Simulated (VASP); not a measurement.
# Ag in VASP: single point with LDA

Aim: the single point of Ag with LDA.

Everything below comes from runs of VASP 6.6.1. Logs are shortened: lines on timing, memory, paths and dates and some standing lists are left out, and cuts for length are marked.

## Step 1: The cell of the first run

The cell holds a slab with vacuum, 4 atoms: a = 2.908 Å, b = 2.908 Å, c = 29.410 Å, α = 90.00°, β = 90.00°, γ = 120.00°.

## Step 2: Single point, LDA

INCAR

```
SYSTEM = Ag
PREC     = Accurate       ! precision mode
ENCUT    = 400            ! plane-wave cutoff, eV
EDIFF    = 1E-6           ! SCF threshold, eV
ISMEAR   = 1              ! smearing method
SIGMA    = 0.1            ! smearing width, eV
LREAL    = .FALSE.        ! projectors in reciprocal space
LASPH    = .TRUE.         ! aspherical terms in the spheres
NELM     = 120            ! most SCF steps
ALGO     = Normal         ! electronic algorithm
ISIF     = 2              ! what is computed and relaxed
LWAVE    = .FALSE.        ! write WAVECAR
LCHARG   = .FALSE.        ! write CHGCAR
LDIPOL   = .TRUE.       
IDIPOL   = 3            
DIPOL    = 0.5 0.5 0.662
NBANDS   = 30             ! bands
GGA_COMPAT= .FALSE.      
NELMDL   = -8
```

KPOINTS

```
Automatic mesh
0
G
  15 15 1
  0 0 0
```

POSCAR

```
Ag
1.0
    2.9080631804      0.0000000000      0.0000000000
   -1.4540315902      2.5184565900      0.0000000000
    0.0000000000      0.0000000000     29.4101622829
Ag
4
Direct
    0.3333333333      0.6666666667      0.5480156005
    1.0000000000      0.0000000000      0.6237252056
    0.6666666667      0.3333333333      0.7006140986
    0.3333333333      0.6666666667      0.7765940200
```

Potentials or basis: VASP PAW LDA potentials, release 64 (Ag).

Command:

```sh
$ cat potpaw_LDA.64/Ag/POTCAR > POTCAR
$ mpirun -np 1 vasp_std > vasp.out
```

OUTCAR:

```text
SYSTEM = Ag
   PREC = Accurate
   ENCUT = 400
   EDIFF = 1E-6
   ISMEAR = 1
   LREAL = .FALSE.
   LASPH = .TRUE.
   NELM = 120
   ISIF = 2
   NELMDL = -8

 ion  position               nearest neighbor table
   1  0.333  0.667  0.548-   2 2.79   2 2.79   2 2.79
   2  0.000  0.000  0.624-   1 2.79   1 2.79   1 2.79   3 2.82   3 2.82   3 2.82
   3  0.667  0.333  0.701-   4 2.80   4 2.80   4 2.80   2 2.82   2 2.82   2 2.82
   4  0.333  0.667  0.777-   3 2.80   3 2.80   3 2.80

  LATTYP: Found a hexagonal cell.
 ALAT       =     2.9080631804
 C/A-ratio  =    10.1133161346

  Lattice vectors:

 A1 = (   2.9080631804,   0.0000000000,   0.0000000000)
 A2 = (  -1.4540315902,   2.5184565900,   0.0000000000)
 A3 = (   0.0000000000,   0.0000000000,  29.4101622829)

Analysis of symmetry for initial positions (statically):
=====================================================================
 Subroutine PRICEL returns:
 Original cell was already a primitive cell.

 Routine SETGRP: Setting up the symmetry group for a
 hexagonal supercell.

 Subroutine GETGRP returns: Found  6 space group operations
 (whereof  6 operations were pure point group operations)
 out of a pool of 24 trial point group operations.

The static configuration has the point symmetry C_3v.

Analysis of symmetry for dynamics (positions and initial velocities):
=====================================================================
 Subroutine PRICEL returns:
 Original cell was already a primitive cell.

 Routine SETGRP: Setting up the symmetry group for a
 hexagonal supercell.

 Subroutine GETGRP returns: Found  6 space group operations
 (whereof  6 operations were pure point group operations)
 out of a pool of 24 trial point group operations.

The dynamic configuration has the point symmetry C_3v.

 Subroutine INISYM returns: Found  6 space group operations
 (whereof  6 operations are pure point group operations),
 and found     1 'primitive' translations

----------------------------------------------------------------------------------------

                                     Primitive cell

  volume of cell :     215.3951

  direct lattice vectors                    reciprocal lattice vectors
     2.908063180  0.000000000  0.000000000     0.343871484  0.198534294  0.000000000
    -1.454031590  2.518456590  0.000000000     0.000000000  0.397068587  0.000000000
     0.000000000  0.000000000 29.410162283     0.000000000  0.000000000  0.034001853

  length of vectors
     2.908063180  2.908063180 29.410162283     0.397068587  0.397068587  0.034001853

  position of ions in fractional coordinates (direct lattice)
     0.333333333  0.666666667  0.548015601
     0.000000000  0.000000000  0.623725206
     0.666666667  0.333333333  0.700614099
     0.333333333  0.666666667  0.776594020

  ion indices of the primitive-cell ions
   primitive index   ion index
                 1           1
                 2           2
                 3           3
                 4           4

----------------------------------------------------------------------------------------

 KPOINTS: Automatic mesh

Automatic generation of k-mesh.
 Grid dimensions read from file:
 generate k-points for:   15   15    1

 Generating k-lattice:

  Cartesian coordinates                     Fractional coordinates (reciprocal lattice)
     0.022924766  0.013235620  0.000000000     0.066666667 -0.000000000  0.000000000
     0.000000000  0.026471239  0.000000000     0.000000000  0.066666667  0.000000000
     0.000000000  0.000000000  0.034001853     0.000000000  0.000000000  1.000000000

  Length of vectors
     0.026471239  0.026471239  0.034001853

  Shift w.r.t. Gamma in fractional coordinates (k-lattice)
     0.000000000  0.000000000  0.000000000

 Subroutine IBZKPT returns following result:
 ===========================================

 Found     27 irreducible k-points:

 Following reciprocal coordinates:
            Coordinates               Weight
  0.000000  0.000000  0.000000      1.000000
  0.066667  0.000000  0.000000      6.000000
  0.133333  0.000000  0.000000      6.000000
  0.200000  0.000000  0.000000      6.000000
  0.266667  0.000000  0.000000      6.000000
  0.333333  0.000000  0.000000      6.000000
[... 16 lines left out ...]
  0.333333  0.200000  0.000000     12.000000
  0.400000  0.200000  0.000000      6.000000
 [... further k-points ...]
   k-points           NKPTS =     27   k-points in BZ     NKDIM =     27   number of bands    NBANDS=     30
   number of dos      NEDOS =    301   number of ions     NIONS =      4
   total plane-waves  NPLWV =  76800
   dimension x,y,z NGX =    20 NGY =   20 NGZ =  192
   dimension x,y,z NGXF=    40 NGYF=   40 NGZF=  384
   ions per type =               4
   NGX,Y,Z   is equivalent  to a cutoff of  11.43, 11.43, 10.85 a.u.
   NGXF,Y,Z  is equivalent  to a cutoff of  22.87, 22.87, 21.71 a.u.
 SYSTEM =  Ag
   PREC   = accura    normal or accurate (medium, high low for compatibility)
   ISTART =      0    job   : 0-new  1-cont  2-samecut
   ICHARG =      2    charge: 1-file 2-atom 10-const
   ISPIN  =      1    spin polarized calculation?
   LNONCOLLINEAR =      F non collinear calculations
   LSORBIT =      F    spin-orbit coupling
   LASPH  =      T    aspherical Exc in radial PAW
   ENCUT  =  400.0 eV  29.40 Ry    5.42 a.u.   4.74  4.74 47.96*2*pi/ulx,y,z
   NELM   =    120;   NELMIN=  2; NELMDL= -8     # of ELM steps
   EDIFF  = 0.1E-05   stopping-criterion for ELM
   LREAL  =      F    real-space projection
   EDIFFG = 0.1E-04   stopping-criterion for IOM
   NSW    =      0    number of steps for IOM
   IBRION =     -1    ionic relax: 0-MD 1-quasi-New 2-CG
   NFREE  =      0    steps in history (QN), initial steepest desc. (CG)
   ISIF   =      2    stress and relaxation
   ISYM   =      2    0-nonsym 1-usesym 2-fastsym
   POTIM  = 0.5000    time-step for ionic-motion
   TEBEG  =    0.0;   TEEND  =   0.0 temperature during run
   PSTRESS=    0.0 pullay stress
   NELECT =      44.0000    total number of electrons
   NUPDOWN=      -1.0000    fix difference up-down
   EMIN   =  10.00;   EMAX   =-10.00  energy-range for DOS
   EFERMI =   0.00;   METHOD = LEGACY
   ISMEAR =     1;   SIGMA  =   0.10  broadening in eV -4-tet -1-fermi 0-gaus
   EFERMI_NEDOS =   21; number of points for ismear=-14 and -15
   IALGO  =     38    algorithm
   IMIX   =      4    mixing-type and parameters
     AMIX     =   0.40;   BMIX     =  1.00
     AMIX_MAG =   1.60;   BMIX_MAG =  1.00
  volume/ion in A,a.u.               =      53.85       363.39
  Fermi-wavevector in a.u.,A,eV,Ry     =   0.964156  1.821990 12.647923  0.929596
  Thomas-Fermi vector in A             =   2.093763
   LORBIT       =      0    0 simple, 1 ext, 2 COOP (PROOUT), +10 PAW based schemes
   GGA     = CA    functional components
   LHFCALC =     F    Hartree Fock is set to
   AEXX    =    0.0000 exact exchange contribution
   IVDW    =     0    specifies the selected vdW correction
   LEPSILON=     F    determine dielectric tensor
   LRPA    =     F    only Hartree local field effects (RPA)
 non-spin polarized calculation
 Methfessel and Paxton  Order N= 1 SIGMA  =   0.10
  energy-cutoff  :      400.00
  volume of cell :      215.40
 maximum number of plane-waves:      3939
 NGX is ok and might be reduce to    20

 dipolmoment           0.000000      0.000000     -0.006064 electrons x Angstroem

 number of electron      44.0000004 magnetization

 dipolmoment           0.000000      0.000000      0.000165 electrons x Angstroem

 Free energy of the ion-electron system (eV)
  ---------------------------------------------------
  ext. energy  EPLUGINS =         0.00000000
  ---------------------------------------------------
  free energy    TOTEN  =       -13.98322540 eV

  energy without entropy =      -13.98188845  energy(sigma->0) =      -13.98277975

 E-fermi :  -0.5472     XC(G=0):  -4.5502

 val. band max:       -0.7940875216   @ k =   0.4000   0.0667   0.0000
 cond. band min:      -0.5360491577   @ k =   0.2667   0.2667   0.0000
 fundamental gap:      0.2580383639
 Fermi energy:        -0.5471780936

 k-point     1 :       0.0000    0.0000    0.0000
  band No.  band energies     occupation
      1      -8.3714      2.00000
      2      -7.3652      2.00000
      3      -7.0467      2.00000
      4      -6.8257      2.00000
      5      -5.6125      2.00000
      6      -5.6125      2.00000
[... 22 lines left out ...]
     29       4.7353      0.00000
     30       5.7431      0.00000

 k-point     2 :       0.0667    0.0000    0.0000
  band No.  band energies     occupation
      1      -8.2534      2.00000
      2      -7.2639      2.00000
      3      -6.9629      2.00000
      4      -6.7400      2.00000
      5      -5.7045      2.00000
      6      -5.6375      2.00000
[... 22 lines left out ...]
     29       4.8303      0.00000
     30       5.8479      0.00000

 k-point     3 :       0.1333    0.0000    0.0000
  band No.  band energies     occupation
      1      -7.9193      2.00000
      2      -7.0022      2.00000
      3      -6.7400      2.00000
      4      -6.5243      2.00000
      5      -5.8823      2.00000
      6      -5.7344      2.00000
[... 22 lines left out ...]
     29       5.1166      0.00000
     30       6.1623      0.00000

 k-point     4 :       0.2000    0.0000    0.0000
  band No.  band energies     occupation
      1      -7.4530      2.00000
      2      -6.7558      2.00000
      3      -6.5302      2.00000
      4      -6.3076      2.00000
      5      -6.0212      2.00000
      6      -5.8514      2.00000
[... 616 lines left out ...]
     29       7.2400      0.00000
     30       7.8245      0.00000

 k-point    23 :       0.3333    0.2000    0.0000
  band No.  band energies     occupation
      1      -6.8121      2.00000
      2      -6.6750      2.00000
      3      -6.5624      2.00000
      4      -6.2766      2.00000
      5      -6.1176      2.00000
      6      -6.0543      2.00000
[... 22 lines left out ...]
     29       7.0733      0.00000
     30       7.6251      0.00000

 k-point    24 :       0.4000    0.2000    0.0000
  band No.  band energies     occupation
      1      -6.8484      2.00000
      2      -6.6756      2.00000
      3      -6.5878      2.00000
      4      -6.2719      2.00000
      5      -6.1840      2.00000
      6      -6.0657      2.00000
[... 22 lines left out ...]
     29       6.7796      0.00000
     30       7.3202      0.00000

 [... further k-points ...]

------------------------ aborting loop because EDIFF is reached ----------------------------------------

 vacuum level on the upper side and lower side of the slab       (xc-potential included)        -0.006        -0.010

  FORCE on cell =-STRESS in cart. coord.  units (eV):
  Direction    XX          YY          ZZ          XY          YZ          ZX
  --------------------------------------------------------------------------------------
  -------------------------------------------------------------------------------------
  Total       -3.5581591     -3.5581591     -0.3977267      0.0000000     -0.0000000      0.0000000
  in kB      -26.4667256    -26.4667256     -2.9584183      0.0000000     -0.0000000      0.0000000
  external PRESSURE =     -18.6306232 kB  Pullay stress =       0.0000000 kB

 VOLUME and BASIS-vectors are now :
 -----------------------------------------------------------------------------
  energy-cutoff  :      400.00
  volume of cell :      215.40
      direct lattice vectors                 reciprocal lattice vectors
     2.908063180  0.000000000  0.000000000     0.343871484  0.198534294  0.000000000
    -1.454031590  2.518456590  0.000000000     0.000000000  0.397068587  0.000000000
     0.000000000  0.000000000 29.410162283     0.000000000  0.000000000  0.034001853

 POSITION                                       TOTAL-FORCE (eV/Angst)
 -----------------------------------------------------------------------------------
     -0.00000      1.67897     16.11723        -0.000000     -0.000000      0.003042
      0.00000      0.00000     18.34386         0.000000     -0.000000      0.047899
      1.45403      0.83949     20.60517         0.000000     -0.000000     -0.015657
     -0.00000      1.67897     22.83976         0.000000      0.000000     -0.035284
 -----------------------------------------------------------------------------------
    total drift:                               -0.000001      0.000000      0.000995

  FREE ENERGIE OF THE ION-ELECTRON SYSTEM (eV)
  ---------------------------------------------------
  free  energy   TOTEN  =       -13.9832254047 eV

  energy  without entropy=      -13.9818884510  energy(sigma->0) =      -13.98277975

 vacuum level on the upper side and lower side of the slab         4.130         4.128
```

Wall time 3.2 min (1 thread of Intel Xeon 8481C, shared host); peak memory 0.26 GiB.

What came out:

```
Free energy            : -13.9832 eV
Largest force          : 0.048 eV/Å
Band gap on the k mesh : zero (bands 22 and 23 overlap by 6.22 eV)
```

Forces in eV/Å, atoms in the order of the input:
```
Ag   0.000  0.000  0.003
Ag   0.000  0.000  0.048
Ag   0.000  0.000 -0.016
Ag   0.000  0.000 -0.035
```

The gap in the log of VASP goes by the Fermi energy; the results here count the filled bands.